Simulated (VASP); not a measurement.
# Hf2S (P6_3/mmc) in VASP: a series of runs

The runs below take Hf2S through single point, with PBEsol.

Program: VASP 6.6.1. These are calculated values, not measurements. Logs are shortened: lines on timing, memory, paths and dates and some standing lists are left out, and cuts for length are marked.

### Step 1. The cell of the first run

The structure is hexagonal, space group P6_3/mmc (No. 194). The conventional cell has a = 3.374 Å, b = 3.374 Å, c = 11.717 Å, α = 90.00°, β = 90.00°, γ = 120.00°. Within 3.6 Å of Hf (site symmetry 3m) lie 3 S at 2.62 Å and 10 Hf at 3.05 to 3.51 Å. Within 3.5 Å of S (site symmetry -6m2) lie 6 Hf at 2.62 Å and 6 S at 3.37 Å.

### Step 2. Single point, PBEsol

Input file INCAR:

```
SYSTEM = Hf2S
PREC = Accurate
ENCUT = 520
EDIFF = 1E-7
ISMEAR = 0
SIGMA = 0.1
LREAL = .FALSE.
LASPH = .TRUE.
NELM = 60
ALGO = Normal
ISIF = 2
LWAVE = .FALSE.
LCHARG = .TRUE.
GGA = PS
LELF = .TRUE.
LVHAR = .TRUE.
NBANDS = 35
```

Input file KPOINTS:

```
Automatic mesh
0
G
  18 18 4
  0 0 0
```

Input file POSCAR:

```
Hf2S
1.0
    3.3742737662      0.0000000000      0.0000000000
   -1.6871368831      2.9222068008      0.0000000000
    0.0000000000      0.0000000000     11.7174070300
Hf S
4 2
Direct
    0.6666666667      0.3333333333      0.8998116400
    0.3333333333      0.6666666667      0.3998116400
    0.6666666667      0.3333333333      0.6001883600
    0.3333333333      0.6666666667      0.1001883600
    0.0000000000      0.0000000000      0.7500000000
    0.0000000000      0.0000000000      0.2500000000
```

Potentials or basis: VASP PAW PBE potentials, release 64 (Hf_pv, S).

Started as:

```bash
$ cat potpaw_PBE.64/Hf_pv/POTCAR potpaw_PBE.64/S/POTCAR > POTCAR
$ mpirun -np 1 vasp_std > vasp.out
```

OUTCAR:

```text
SYSTEM = Hf2S
   PREC = Accurate
   ENCUT = 520
   EDIFF = 1E-7
   ISMEAR = 0
   LREAL = .FALSE.
   LASPH = .TRUE.
   NELM = 60
   ISIF = 2
   GGA = PS

 ion  position               nearest neighbor table
   1  0.667  0.333  0.900-   5 2.62   5 2.62   5 2.62   4 3.05   4 3.05   4 3.05   3 3.51
   2  0.333  0.667  0.400-   6 2.62   6 2.62   6 2.62   3 3.05   3 3.05   3 3.05   4 3.51
   3  0.667  0.333  0.600-   5 2.62   5 2.62   5 2.62   2 3.05   2 3.05   2 3.05   1 3.51
   4  0.333  0.667  0.100-   6 2.62   6 2.62   6 2.62   1 3.05   1 3.05   1 3.05   2 3.51
   5  0.000  0.000  0.750-   1 2.62   3 2.62   1 2.62   3 2.62   1 2.62   3 2.62
   6  0.000  0.000  0.250-   2 2.62   4 2.62   2 2.62   4 2.62   2 2.62   4 2.62

  LATTYP: Found a hexagonal cell.
 ALAT       =     3.3742737662
 C/A-ratio  =     3.4725715345

  Lattice vectors:

 A1 = (   3.3742737662,   0.0000000000,   0.0000000000)
 A2 = (  -1.6871368831,   2.9222068008,   0.0000000000)
 A3 = (   0.0000000000,   0.0000000000,  11.7174070300)

Analysis of symmetry for initial positions (statically):
=====================================================================
 Subroutine PRICEL returns:
 Original cell was already a primitive cell.

 Routine SETGRP: Setting up the symmetry group for a
 hexagonal supercell.

 Subroutine GETGRP returns: Found 24 space group operations
 (whereof 12 operations were pure point group operations)
 out of a pool of 24 trial point group operations.

The static configuration has the point symmetry D_3d.
 The point group associated with its full space group is D_6h.

Analysis of symmetry for dynamics (positions and initial velocities):
=====================================================================
 Subroutine PRICEL returns:
 Original cell was already a primitive cell.

 Routine SETGRP: Setting up the symmetry group for a
 hexagonal supercell.

 Subroutine GETGRP returns: Found 24 space group operations
 (whereof 12 operations were pure point group operations)
 out of a pool of 24 trial point group operations.

The dynamic configuration has the point symmetry D_3d.
 The point group associated with its full space group is D_6h.

 Subroutine INISYM returns: Found 24 space group operations
 (whereof 12 operations are pure point group operations),
 and found     1 'primitive' translations

----------------------------------------------------------------------------------------

                                     Primitive cell

  volume of cell :     115.5375

  direct lattice vectors                    reciprocal lattice vectors
     3.374273766  0.000000000  0.000000000     0.296360067  0.171103565  0.000000000
    -1.687136883  2.922206801  0.000000000     0.000000000  0.342207129  0.000000000
     0.000000000  0.000000000 11.717407030     0.000000000  0.000000000  0.085343114

  length of vectors
     3.374273766  3.374273766 11.717407030     0.342207129  0.342207129  0.085343114

  position of ions in fractional coordinates (direct lattice)
     0.666666667  0.333333333  0.899811640
     0.333333333  0.666666667  0.399811640
     0.666666667  0.333333333  0.600188360
     0.333333333  0.666666667  0.100188360
     0.000000000  0.000000000  0.750000000
     0.000000000  0.000000000  0.250000000

  ion indices of the primitive-cell ions
   primitive index   ion index
                 1           1
                 2           2
                 3           3
                 4           4
                 5           5
                 6           6

----------------------------------------------------------------------------------------

 KPOINTS: Automatic mesh

Automatic generation of k-mesh.
 Grid dimensions read from file:
 generate k-points for:   18   18    4

 Generating k-lattice:

  Cartesian coordinates                     Fractional coordinates (reciprocal lattice)
     0.016464448  0.009505754  0.000000000     0.055555556 -0.000000000  0.000000000
     0.000000000  0.019011507  0.000000000     0.000000000  0.055555556  0.000000000
     0.000000000  0.000000000  0.021335778     0.000000000  0.000000000  0.250000000

  Length of vectors
     0.019011507  0.019011507  0.021335778

  Shift w.r.t. Gamma in fractional coordinates (k-lattice)
     0.000000000  0.000000000  0.000000000

 Subroutine IBZKPT returns following result:
 ===========================================

 Found    111 irreducible k-points:

 Following reciprocal coordinates:
            Coordinates               Weight
  0.000000  0.000000  0.000000      1.000000
  0.055556 -0.000000  0.000000      6.000000
  0.111111 -0.000000  0.000000      6.000000
  0.166667  0.000000  0.000000      6.000000
  0.222222  0.000000  0.000000      6.000000
  0.277778 -0.000000  0.000000      6.000000
[... 16 lines left out ...]
  0.333333  0.111111  0.000000     12.000000
  0.388889  0.111111  0.000000     12.000000
 [... further k-points ...]
   k-points           NKPTS =    111   k-points in BZ     NKDIM =    111   number of bands    NBANDS=     35
   number of dos      NEDOS =    301   number of ions     NIONS =      6
   total plane-waves  NPLWV =  70560
   dimension x,y,z NGX =    28 NGY =   28 NGZ =   90
   dimension x,y,z NGXF=    56 NGYF=   56 NGZF=  180
   ions per type =               4   2
   NGX,Y,Z   is equivalent  to a cutoff of  13.80, 13.80, 12.77 a.u.
   NGXF,Y,Z  is equivalent  to a cutoff of  27.59, 27.59, 25.54 a.u.
 SYSTEM =  Hf2S
   PREC   = accura    normal or accurate (medium, high low for compatibility)
   ISTART =      0    job   : 0-new  1-cont  2-samecut
   ICHARG =      2    charge: 1-file 2-atom 10-const
   ISPIN  =      1    spin polarized calculation?
   LNONCOLLINEAR =      F non collinear calculations
   LSORBIT =      F    spin-orbit coupling
   LASPH  =      T    aspherical Exc in radial PAW
   ENCUT  =  520.0 eV  38.22 Ry    6.18 a.u.   6.27  6.27 21.79*2*pi/ulx,y,z
   NELM   =     60;   NELMIN=  2; NELMDL= -5     # of ELM steps
   EDIFF  = 0.1E-06   stopping-criterion for ELM
   LREAL  =      F    real-space projection
   EDIFFG = 0.1E-05   stopping-criterion for IOM
   NSW    =      0    number of steps for IOM
   IBRION =     -1    ionic relax: 0-MD 1-quasi-New 2-CG
   NFREE  =      0    steps in history (QN), initial steepest desc. (CG)
   ISIF   =      2    stress and relaxation
   ISYM   =      2    0-nonsym 1-usesym 2-fastsym
   POTIM  = 0.5000    time-step for ionic-motion
   TEBEG  =    0.0;   TEEND  =   0.0 temperature during run
   PSTRESS=    0.0 pullay stress
   NELECT =      52.0000    total number of electrons
   NUPDOWN=      -1.0000    fix difference up-down
   EMIN   =  10.00;   EMAX   =-10.00  energy-range for DOS
   EFERMI =   0.00;   METHOD = LEGACY
   ISMEAR =     0;   SIGMA  =   0.10  broadening in eV -4-tet -1-fermi 0-gaus
   EFERMI_NEDOS =   21; number of points for ismear=-14 and -15
   IALGO  =     38    algorithm
   IMIX   =      4    mixing-type and parameters
     AMIX     =   0.40;   BMIX     =  1.00
     AMIX_MAG =   1.60;   BMIX_MAG =  1.00
  volume/ion in A,a.u.               =      19.26       129.95
  Fermi-wavevector in a.u.,A,eV,Ry     =   1.254590  2.370831 21.415503  1.573995
  Thomas-Fermi vector in A             =   2.388387
   LORBIT       =      0    0 simple, 1 ext, 2 COOP (PROOUT), +10 PAW based schemes
   GGA     = PS    functional components
   LHFCALC =     F    Hartree Fock is set to
   AEXX    =    0.0000 exact exchange contribution
   IVDW    =     0    specifies the selected vdW correction
   LEPSILON=     F    determine dielectric tensor
   LRPA    =     F    only Hartree local field effects (RPA)
 non-spin polarized calculation
 Gauss-broadening in eV      SIGMA  =   0.10
  energy-cutoff  :      520.00
  volume of cell :      115.54
 maximum number of plane-waves:      3139
 NGX is ok and might be reduce to    28

 number of electron      52.0000002 magnetization

 Free energy of the ion-electron system (eV)
  ---------------------------------------------------
  ext. energy  EPLUGINS =         0.00000000
  ---------------------------------------------------
  free energy    TOTEN  =       -57.42911505 eV

  energy without entropy =      -57.41555869  energy(sigma->0) =      -57.42233687

 E-fermi :   6.3042     XC(G=0): -11.5092

 val. band max:        6.2865702541   @ k =   0.1111   0.0556   0.0000
 cond. band min:       6.3109162331   @ k =   0.1111   0.0556   0.2500
 fundamental gap:      0.0243459790
 Fermi energy:         6.3042126194

 k-point     1 :       0.0000    0.0000    0.0000
  band No.  band energies     occupation
      1     -24.9621      2.00000
      2     -24.8450      2.00000
      3     -24.5050      2.00000
      4     -24.4281      2.00000
      5     -24.4281      2.00000
      6     -24.4188      2.00000
[... 27 lines left out ...]
     34       8.8763      0.00000
     35       9.0789      0.00000

 k-point     2 :       0.0556   -0.0000    0.0000
  band No.  band energies     occupation
      1     -24.9576      2.00000
      2     -24.8416      2.00000
      3     -24.5200      2.00000
      4     -24.4434      2.00000
      5     -24.4317      2.00000
      6     -24.4246      2.00000
[... 27 lines left out ...]
     34       8.8841      0.00000
     35       8.9017      0.00000

 k-point     3 :       0.1111   -0.0000    0.0000
  band No.  band energies     occupation
      1     -24.9448      2.00000
      2     -24.8321      2.00000
      3     -24.5573      2.00000
      4     -24.4913      2.00000
      5     -24.4420      2.00000
      6     -24.4326      2.00000
[... 27 lines left out ...]
     34       8.6575      0.00000
     35       8.9274      0.00000
[... 723 lines left out ...]
 k-point    23 :       0.3333    0.1111    0.0000
  band No.  band energies     occupation
      1     -24.8570      2.00000
      2     -24.8122      2.00000
      3     -24.7970      2.00000
      4     -24.7661      2.00000
      5     -24.6073      2.00000
      6     -24.5688      2.00000
[... 27 lines left out ...]
     34       9.9781      0.00000
     35      10.3259      0.00000

 k-point    24 :       0.3889    0.1111    0.0000
  band No.  band energies     occupation
      1     -24.8576      2.00000
      2     -24.8386      2.00000
      3     -24.8086      2.00000
      4     -24.7886      2.00000
      5     -24.6024      2.00000
      6     -24.5698      2.00000
[... 27 lines left out ...]
     34      10.1696      0.00000
     35      10.7976      0.00000

 [... further k-points ...]

------------------------ aborting loop because EDIFF is reached ----------------------------------------

  FORCE on cell =-STRESS in cart. coord.  units (eV):
  Direction    XX          YY          ZZ          XY          YZ          ZX
  --------------------------------------------------------------------------------------
  -------------------------------------------------------------------------------------
  Total       -2.4962402     -2.4962402     -2.1309247      0.0000000     -0.0000000      0.0000000
  in kB      -34.6157841    -34.6157841    -29.5498924      0.0000000     -0.0000000      0.0000000
  external PRESSURE =     -32.9271535 kB  Pullay stress =       0.0000000 kB

 VOLUME and BASIS-vectors are now :
 -----------------------------------------------------------------------------
  energy-cutoff  :      520.00
  volume of cell :      115.54
      direct lattice vectors                 reciprocal lattice vectors
     3.374273766  0.000000000  0.000000000     0.296360067  0.171103565  0.000000000
    -1.687136883  2.922206801  0.000000000     0.000000000  0.342207129  0.000000000
     0.000000000  0.000000000 11.717407030     0.000000000  0.000000000  0.085343114

 POSITION                                       TOTAL-FORCE (eV/Angst)
 -----------------------------------------------------------------------------------
      1.68714      0.97407     10.54346         0.000000      0.000000     -0.197955
     -0.00000      1.94814      4.68476        -0.000000      0.000000     -0.197955
      1.68714      0.97407      7.03265         0.000000      0.000000      0.197955
     -0.00000      1.94814      1.17395        -0.000000     -0.000000      0.197955
      0.00000      0.00000      8.78806        -0.000000      0.000000      0.000000
      0.00000      0.00000      2.92935        -0.000000      0.000000      0.000000
 -----------------------------------------------------------------------------------
    total drift:                                0.000000      0.000000     -0.000000

  FREE ENERGIE OF THE ION-ELECTRON SYSTEM (eV)
  ---------------------------------------------------
  free  energy   TOTEN  =       -57.4291150535 eV

  energy  without entropy=      -57.4155586854  energy(sigma->0) =      -57.42233687
```

It took 14 min on 1 thread of Intel Xeon 8259CL, shared host; peak memory 0.49 GiB.

What came out:

```yaml
Free_energy: -57.4291 eV
Pressure: -3.3 GPa
Largest_force: 0.198 eV/Å
Band_gap_on_the_k_mesh: zero (bands 26 and 27 overlap by 0.94 eV)
```

Forces in eV/Å, atoms in the order of the input:
```
Hf   0.000  0.000 -0.198
Hf   0.000  0.000 -0.198
Hf   0.000  0.000  0.198
Hf   0.000  0.000  0.198
S    0.000  0.000  0.000
S    0.000  0.000  0.000
```

Caveat: the cell stands under tension; the PAW data sets were made with another functional, which shifts forces and pressure a little; spin-orbit coupling is left out, which moves the levels of the heavy elements.

### Step 3. Single point, PBEsol

Input file INCAR:

```
ALGO = Normal
EDIFF = 1E-6
ENCUT = 520
GGA = PS
ISIF = 2
ISMEAR = 0
ISYM = 0
LASPH = T
LCHARG = T
LELF = T
LREAL = F
LVHAR = T
LWAVE = F
NBANDS = 35
NELM = 80
PREC = Accurate
SIGMA = 0.1
```

Input file KPOINTS:

```
Automatic mesh
0
Gamma
  12 12 2
  0.5 0.5 0.5
```

POSCAR is that of step 2.

Potentials or basis: VASP PAW PBE potentials, release 64 (Hf_pv, S).

Started as:

```bash
$ cat potpaw_PBE.64/Hf_pv/POTCAR potpaw_PBE.64/S/POTCAR > POTCAR
$ mpirun -np 1 vasp_std > vasp.out
```

Run time: 48 min. Hardware: 1 thread of Intel Xeon 8259CL, shared host; peak memory 1.3 GiB.

The run converged. Its results:

```
Free energy            : -57.4210 eV
Pressure               : -3.3 GPa
Largest force          : 0.212 eV/Å
Band gap on the k mesh : zero (bands 26 and 27 overlap by 0.54 eV)
```

Forces in eV/Å, atoms in the order of the input:
```
Hf   0.000  0.000 -0.212
Hf   0.000  0.000 -0.212
Hf   0.000  0.000  0.212
Hf   0.000  0.000  0.212
S    0.000  0.000  0.000
S    0.000  0.000  0.000
```

Stress tensor (GPa, compression positive):
```
-3.48  0.00  0.00
 0.00 -3.48  0.00
 0.00  0.00 -2.83
```

Levels at points of the mesh, in eV from the Fermi level:
```
           k point  band 22  band 23  band 24  band 25  band 26  band 27  band 28  band 29  band 30  band 31
(0.04, 0.04, 0.25)    -3.17    -1.61    -0.88     0.26     0.33     0.43     0.54     0.74     0.97     1.14
```

Caveat: the cell stands under tension; the PAW data sets were made with another functional, which shifts forces and pressure a little; spin-orbit coupling is left out, which moves the levels of the heavy elements.

The gap in the log of VASP goes by the Fermi energy; the results here count the filled bands.